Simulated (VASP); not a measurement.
# Ta (C2/m) in VASP: single point with PBEsol

Aim: the single point of Ta with PBEsol.

Program: VASP 6.6.1. These are calculated values, not measurements. Logs are shortened: lines on timing, memory, paths and dates and some standing lists are left out, and cuts for length are marked.

### 1 The cell of the first run

The typed cell holds 1 atom: a = 2.827 Å, b = 2.827 Å, c = 3.494 Å, α = 90.00°, β = 52.61°, γ = 120.00°.

### 2 Single point, PBEsol

INCAR

```
ALGO = Normal
EDIFF = 1E-6
ENCUT = 500
GGA = PS
GGA_COMPAT = False
ISIF = 2
ISMEAR = 0
LASPH = True
LCHARG = False
LREAL = False
LWAVE = False
NBANDS = 12
NELM = 120
PREC = Accurate
SIGMA = 0.1
```

KPOINTS

```
k-points
0
Gamma
  12 12 14
```

POSCAR

```
Ta
1.0
    2.7995397758     -0.0158581650      0.3928023763
   -1.4135034616      2.4482598122      0.0000000000
    1.7480953444      1.0092633177      2.8513933090
Ta
1
Direct
    0.0000000000      0.0000000000      0.0000000000
```

Potentials or basis: VASP PAW PBE potentials, release 64 (Ta_pv).

Command:

```console
$ cat potpaw_PBE.64/Ta_pv/POTCAR > POTCAR
$ mpirun -np 1 vasp_std > vasp.out
```

OUTCAR:

```text
EDIFF = 1E-6
   ENCUT = 500
   GGA = PS
   ISIF = 2
   ISMEAR = 0
   LASPH = True
   LREAL = False
   NELM = 120
   PREC = Accurate

 ion  position               nearest neighbor table
   1  0.000  0.000  0.000-

  LATTYP: Found a base centered monoclinic cell.
 ALAT       =     4.8965196246
 B/A-ratio  =     0.5773502692
 C/A-ratio  =     0.7130182990
 COS(beta)  =    -0.7007862129

  Lattice vectors:

 A1 = (   2.7995397758,  -0.0158581650,   0.3928023763)
 A2 = (   1.3860363142,   2.4324016472,   0.3928023763)
 A3 = (  -2.4374807456,  -1.4072801645,   2.0657885564)

Analysis of symmetry for initial positions (statically):
=====================================================================
 Subroutine PRICEL returns:
 Original cell was already a primitive cell.

 Routine SETGRP: Setting up the symmetry group for a
 base centered monoclinic supercell.

 Subroutine GETGRP returns: Found  4 space group operations
 (whereof  4 operations were pure point group operations)
 out of a pool of  4 trial point group operations.

The static configuration has the point symmetry C_2h.

Analysis of symmetry for dynamics (positions and initial velocities):
=====================================================================
 Subroutine PRICEL returns:
 Original cell was already a primitive cell.

 Routine SETGRP: Setting up the symmetry group for a
 base centered monoclinic supercell.

 Subroutine GETGRP returns: Found  4 space group operations
 (whereof  4 operations were pure point group operations)
 out of a pool of  4 trial point group operations.

The dynamic configuration has the point symmetry C_2h.

 Subroutine INISYM returns: Found  4 space group operations
 (whereof  4 operations are pure point group operations),
 and found     1 'primitive' translations

----------------------------------------------------------------------------------------

                                     Primitive cell

  volume of cell :      17.2381

  direct lattice vectors                    reciprocal lattice vectors
     2.799539776 -0.015858165  0.392802376     0.404973322  0.233811457 -0.331034411
    -1.413503462  2.448259812  0.000000000     0.025621159  0.423245765 -0.165517206
     1.748095344  1.009263318  2.851393309    -0.055788334 -0.032209410  0.396308394

  length of vectors
     2.827006923  2.827006923  3.493550283     0.572935398  0.455180587  0.401509810

  position of ions in fractional coordinates (direct lattice)
     0.000000000  0.000000000  0.000000000

  ion indices of the primitive-cell ions
   primitive index   ion index
                 1           1

----------------------------------------------------------------------------------------

 KPOINTS: k-points

Automatic generation of k-mesh.
 Grid dimensions read from file:
 generate k-points for:   12   12   14

 Generating k-lattice:

  Cartesian coordinates                     Fractional coordinates (reciprocal lattice)
     0.033747777  0.019484288 -0.027586201     0.083333333  0.000000000 -0.000000000
     0.002135097  0.035270480 -0.013793100     0.000000000  0.083333333  0.000000000
    -0.003984881 -0.002300672  0.028307742     0.000000000  0.000000000  0.071428571

  Length of vectors
     0.047744617  0.037931716  0.028679272

  Shift w.r.t. Gamma in fractional coordinates (k-lattice)
     0.000000000  0.000000000  0.000000000

 Subroutine IBZKPT returns following result:
 ===========================================

 Found    554 irreducible k-points:

 Following reciprocal coordinates:
            Coordinates               Weight
  0.000000  0.000000  0.000000      1.000000
  0.083333  0.000000 -0.000000      2.000000
  0.166667  0.000000  0.000000      2.000000
  0.250000 -0.000000 -0.000000      2.000000
  0.333333 -0.000000 -0.000000      2.000000
  0.416667 -0.000000 -0.000000      2.000000
[... 16 lines left out ...]
  0.166667  0.250000  0.000000      4.000000
  0.250000  0.250000 -0.000000      4.000000
 [... further k-points ...]
   k-points           NKPTS =    554   k-points in BZ     NKDIM =    554   number of bands    NBANDS=     12
   number of dos      NEDOS =    301   number of ions     NIONS =      1
   total plane-waves  NPLWV =  16128
   dimension x,y,z NGX =    24 NGY =   24 NGZ =   28
   dimension x,y,z NGXF=    48 NGYF=   48 NGZF=   56
   ions per type =               1
   NGX,Y,Z   is equivalent  to a cutoff of  14.11, 14.11, 13.32 a.u.
   NGXF,Y,Z  is equivalent  to a cutoff of  28.23, 28.23, 26.65 a.u.
 SYSTEM =  unknown system
   PREC   = accura    normal or accurate (medium, high low for compatibility)
   ISTART =      0    job   : 0-new  1-cont  2-samecut
   ICHARG =      2    charge: 1-file 2-atom 10-const
   ISPIN  =      1    spin polarized calculation?
   LNONCOLLINEAR =      F non collinear calculations
   LSORBIT =      F    spin-orbit coupling
   LASPH  =      T    aspherical Exc in radial PAW
   ENCUT  =  500.0 eV  36.75 Ry    6.06 a.u.   5.15  5.15  6.37*2*pi/ulx,y,z
   NELM   =    120;   NELMIN=  2; NELMDL= -5     # of ELM steps
   EDIFF  = 0.1E-05   stopping-criterion for ELM
   LREAL  =      F    real-space projection
[... 7 lines left out ...]
   TEBEG  =    0.0;   TEEND  =   0.0 temperature during run
   PSTRESS=    0.0 pullay stress
   NELECT =      11.0000    total number of electrons
   NUPDOWN=      -1.0000    fix difference up-down
   EMIN   =  10.00;   EMAX   =-10.00  energy-range for DOS
   EFERMI =   0.00;   METHOD = LEGACY
   ISMEAR =     0;   SIGMA  =   0.10  broadening in eV -4-tet -1-fermi 0-gaus
   EFERMI_NEDOS =   21; number of points for ismear=-14 and -15
   IALGO  =     38    algorithm
   IMIX   =      4    mixing-type and parameters
     AMIX     =   0.40;   BMIX     =  1.00
     AMIX_MAG =   1.60;   BMIX_MAG =  1.00
  volume/ion in A,a.u.               =      17.24       116.33
  Fermi-wavevector in a.u.,A,eV,Ry     =   1.409428  2.663433 27.027812  1.986488
  Thomas-Fermi vector in A             =   2.531485
   LORBIT       =      0    0 simple, 1 ext, 2 COOP (PROOUT), +10 PAW based schemes
   GGA     = PS    functional components
   LHFCALC =     F    Hartree Fock is set to
   AEXX    =    0.0000 exact exchange contribution
   IVDW    =     0    specifies the selected vdW correction
   LEPSILON=     F    determine dielectric tensor
   LRPA    =     F    only Hartree local field effects (RPA)
 non-spin polarized calculation
 Gauss-broadening in eV      SIGMA  =   0.10
  energy-cutoff  :      500.00
  volume of cell :       17.24
 maximum number of plane-waves:       447
 NGX is ok and might be reduce to    24

 number of electron      11.0000000 magnetization

 Free energy of the ion-electron system (eV)
  ---------------------------------------------------
  ext. energy  EPLUGINS =         0.00000000
  ---------------------------------------------------
  free energy    TOTEN  =       -12.39064000 eV

  energy without entropy =      -12.38637285  energy(sigma->0) =      -12.38850643

 E-fermi :   5.9616     XC(G=0): -12.9432

 val. band max:        5.9599209671   @ k =  -0.4167   0.3333   0.1429
 cond. band min:       5.9686523992   @ k =  -0.0000   0.0000   0.4286
 fundamental gap:      0.0087314321
 Fermi energy:         5.9616000373

 k-point     1 :       0.0000    0.0000    0.0000
  band No.  band energies     occupation
      1     -27.2585      2.00000
      2     -27.1961      2.00000
      3     -27.0284      2.00000
      4      -2.3972      2.00000
      5       4.7326      2.00000
      6       7.3567      0.00000
      7       7.7838      0.00000
      8       8.0708      0.00000
      9      11.4251      0.00000
     10      19.8564      0.00000
     11      20.1386      0.00000
     12      20.4827      0.00000

 k-point     2 :       0.0833    0.0000   -0.0000
  band No.  band energies     occupation
      1     -27.3491      2.00000
      2     -27.2855      2.00000
      3     -27.0654      2.00000
      4      -1.8390      2.00000
      5       4.8838      2.00000
      6       6.9046      0.00000
      7       7.9152      0.00000
      8       8.2336      0.00000
      9      11.0867      0.00000
     10      20.4786      0.00000
     11      20.6360      0.00000
     12      21.0226      0.00000

 k-point     3 :       0.1667    0.0000    0.0000
  band No.  band energies     occupation
      1     -27.6007      2.00000
      2     -27.4916      2.00000
      3     -27.1670      2.00000
      4      -0.3463      2.00000
      5       5.3961      2.00000
      6       5.6967      1.99982
      7       8.2280      0.00000
      8       8.8922      0.00000
      9      10.3452      0.00000
     10      20.4742      0.00000
     11      22.1184      0.00000
     12      22.4756      0.00000
[... 286 lines left out ...]
 k-point    23 :       0.1667    0.2500    0.0000
  band No.  band energies     occupation
      1     -28.2582      2.00000
      2     -27.7937      2.00000
      3     -27.4692      2.00000
      4       2.1956      2.00000
      5       4.8654      2.00000
      6       5.1646      2.00000
      7       7.9154      0.00000
      8      12.1588      0.00000
      9      12.7719      0.00000
     10      19.1987      0.00000
     11      20.5083      0.00000
     12      21.4320      0.00000

 k-point    24 :       0.2500    0.2500   -0.0000
  band No.  band energies     occupation
      1     -28.2559      2.00000
      2     -27.9581      2.00000
      3     -27.6796      2.00000
      4       2.6375      2.00000
      5       4.2880      2.00000
      6       6.1201      0.02500
      7       7.2303      0.00000
      8      13.3142      0.00000
      9      15.1522      0.00000
     10      17.4195      0.00000
     11      19.4627      0.00000
     12      20.4974      0.00000

 [... further k-points ...]

------------------------ aborting loop because EDIFF is reached ----------------------------------------

  FORCE on cell =-STRESS in cart. coord.  units (eV):
  Direction    XX          YY          ZZ          XY          YZ          ZX
  --------------------------------------------------------------------------------------
  -------------------------------------------------------------------------------------
  Total        0.9745606      2.2088670      0.0310339     -1.0689407      0.0272259      0.0471573
  in kB       90.5797692    205.3014128      2.8844238    -99.3518578      2.5304855      4.3830013
  external PRESSURE =      99.5885353 kB  Pullay stress =       0.0000000 kB

 VOLUME and BASIS-vectors are now :
 -----------------------------------------------------------------------------
  energy-cutoff  :      500.00
  volume of cell :       17.24
      direct lattice vectors                 reciprocal lattice vectors
     2.799539776 -0.015858165  0.392802376     0.404973322  0.233811457 -0.331034411
    -1.413503462  2.448259812  0.000000000     0.025621159  0.423245765 -0.165517206
     1.748095344  1.009263318  2.851393309    -0.055788334 -0.032209410  0.396308394

 POSITION                                       TOTAL-FORCE (eV/Angst)
 -----------------------------------------------------------------------------------
      0.00000      0.00000      0.00000        -0.000000      0.000000      0.000000
 -----------------------------------------------------------------------------------
    total drift:                               -0.000000     -0.000000     -0.000000

  FREE ENERGIE OF THE ION-ELECTRON SYSTEM (eV)
  ---------------------------------------------------
  free  energy   TOTEN  =       -12.3906399993 eV

  energy  without entropy=      -12.3863728519  energy(sigma->0) =      -12.38850643
```

Wall time 84 s (1 thread of Intel Xeon 8481C, shared host); peak memory 0.23 GiB.

Results:

* Free energy: -12.3906 eV
* Pressure: 10.0 GPa
* Band gap on the k mesh: zero (an odd number of electrons rules out a gap without spin polarisation)

Stress tensor (GPa, compression positive):
```
 9.06 -9.94  0.44
-9.94 20.53  0.25
 0.44  0.25  0.29
```

Levels at points of the mesh, in eV from the Fermi level:
| k point | band 2 | band 3 | band 4 | band 5 | band 6 | band 7 | band 8 | band 9 |
| --- | --- | --- | --- | --- | --- | --- | --- | --- |
| (0.00, 0.00, 0.00) | -33.16 | -32.99 | -8.36 | -1.23 | 1.40 | 1.82 | 2.11 | 5.46 |
| (0.50, 0.00, 0.00) | -34.18 | -33.55 | -4.61 | -4.13 | 6.72 | 6.96 | 7.03 | 7.12 |
| (0.00, 0.50, 0.00) | -33.61 | -33.33 | -4.80 | -2.73 | 2.34 | 3.45 | 7.15 | 7.50 |
| (0.00, 0.00, 0.50) | -33.24 | -33.08 | -5.01 | 0.40 | 0.44 | 1.27 | 3.78 | 7.53 |
| (0.50, 0.00, 0.50) | -33.28 | -33.13 | -4.94 | 0.53 | 0.67 | 1.12 | 3.41 | 7.73 |
| (0.00, 0.50, 0.50) | -33.61 | -33.33 | -4.80 | -2.72 | 2.34 | 3.44 | 7.15 | 7.49 |

Caveat: the stress differs along the axes, from 0 to 21 GPa; the PAW data sets were made with another functional, which shifts forces and pressure a little; spin-orbit coupling is left out, which moves the levels of the heavy elements.
